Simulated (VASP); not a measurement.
Here is a VASP 6.6.1 calculation.

INCAR

```
SYSTEM = HgTe
PREC = Accurate ; ENCUT = 500
EDIFF = 1E-6 ; ISMEAR = 0
SIGMA = 0.01 ; LREAL = .FALSE.
LASPH = .TRUE. ; NELM = 120
ALGO = Normal ; ISIF = 2
LWAVE = .FALSE. ; LCHARG = .FALSE.
GGA = PS ; NBANDS = 36
GGA_COMPAT = .FALSE.
```

KPOINTS

```
Automatic mesh
0
G
  6 6 2
  0 0 0
```

The input POSCAR:

```
HgTe
1.0
    4.6554380000      0.0000000000      0.0000000000
   -2.3277190000      4.0317270000      0.0000000000
    0.0000000000      0.0000000000     10.4231890000
Hg Te
3 3
Direct
    0.3161420000      0.3161420000      0.0000000000
    0.0000000000      0.6838580000      0.6666666667
    0.6838580000      0.0000000000      0.3333333333
    0.4855710000      0.4855710000      0.5000000000
    0.0000000000      0.5144290000      0.1666666667
    0.5144290000      0.0000000000      0.8333333333
```

Potentials or basis: VASP PAW PBE potentials, release 64 (Hg, Te).

Launch:

```console
$ cat potpaw_PBE.64/Hg/POTCAR potpaw_PBE.64/Te/POTCAR > POTCAR
$ mpirun -np 1 vasp_std > vasp.out
```

Q: Estimate the largest force.

A: 0.027 eV/Å.

Q: Predict the pressure.

A: -1.6 GPa.

Stress tensor (GPa, compression positive):
```
-1.46  0.00  0.00
 0.00 -1.46  0.00
 0.00  0.00 -1.74
```

Caveat: the PAW data sets were made with another functional, which shifts forces and pressure a little.

Timing: the PBEsol single point behind this (6 atoms in its input) took 78 s of wall time on one MPI rank of Intel Xeon 8481C. The host was shared with other jobs, which can slow a run.
